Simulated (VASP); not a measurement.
Set up this calculation in VASP 6.6.1, as the native input.

| Property | Result |
| --- | --- |
| Task | single point |
| Functional | HSE06 |
| Potentials or basis | VASP PAW PBE potentials, release 64 (Mg, O) |
| Cutoff | 520 eV |
| k mesh | 6 × 6 × 4 |
| Occupations | gaussian, width 0.01 eV |
| Spin | no spin polarisation |
| Dipole correction | no |
| Grid for exact exchange (PRECFOCK) | Normal |
| Further INCAR settings | ALGO = Normal; EDIFF = 1e-07; NBANDS = 16 |
| Share of exact exchange | 0.25 |
| Screening parameter | 0.2079 1/Å |

Crystal: MgO.

```
Mg O
1.0
     3.28822    0.00000    0.00000
    -1.64411    2.84768    0.00000
     0.00000    0.00000    5.18540
Mg O
2 2
Direct
  0.33333 0.66667 0.99424
  0.66667 0.33333 0.49424
  0.33333 0.66667 0.38076
  0.66667 0.33333 0.88076
```

This cell differs from its parent crystal: uniaxial z strain +3.0%.

These files were run (other wordings do the same):

POSCAR

```
MgO
1.0
    3.2882172281      0.0000000000      0.0000000000
   -1.6441086140      2.8476796527      0.0000000000
    0.0000000000      0.0000000000      5.1853972630
Mg O
2 2
Direct
    0.3333333333      0.6666666667     -0.0057557920
    0.6666666667      0.3333333333      0.4942442080
    0.3333333333      0.6666666667      0.3807557920
    0.6666666667      0.3333333333      0.8807557920
```

INCAR.step1

```
PREC = Accurate
ENCUT = 520
EDIFF = 1E-5
ISMEAR = 0
SIGMA = 0.01
LREAL = False
LASPH = True
NELM = 80
ALGO = Normal
ISIF = 2
LWAVE = True
LCHARG = False
NBANDS = 16
GGA = PE
```

INCAR.step2

```
PREC = Accurate
ENCUT = 520
EDIFF = 1E-7
ISMEAR = 0
SIGMA = 0.01
LREAL = False
LASPH = True
NELM = 80
ALGO = Normal
ISIF = 2
LWAVE = False
LCHARG = False
GGA = PE
LHFCALC = True
HFSCREEN = 0.2079
PRECFOCK = Normal
NBANDS = 16
ISTART = 1
```

KPOINTS

```
regular mesh
0
Gamma
  6 6 4
```

Potentials or basis: VASP PAW PBE potentials, release 64 (Mg, O).

Launch:

```sh
$ cat potpaw_PBE.64/Mg/POTCAR potpaw_PBE.64/O/POTCAR > POTCAR
$ cp INCAR.step1 INCAR
$ mpirun -np 1 vasp_std > vasp.out
$ cp INCAR.step2 INCAR
$ mpirun -np 1 vasp_std > vasp.out
```

Results of the run:

```yaml
Pressure: -3.2 GPa
Band_gap_on_the_k_mesh: 5.06 eV
```

Caveat: the cell differs from its parent crystal (uniaxial z strain +3.0%); the cell stands under tension; the structure was generated, so it needn't be the stable form of MgO; the PAW data sets were made with another functional, which shifts forces and pressure a little.

Wall time 34 min on 1 thread of Intel(R) Xeon(R) Platinum 8488C (Sapphire Rapids) (shared host), peak memory 0.28 GiB.
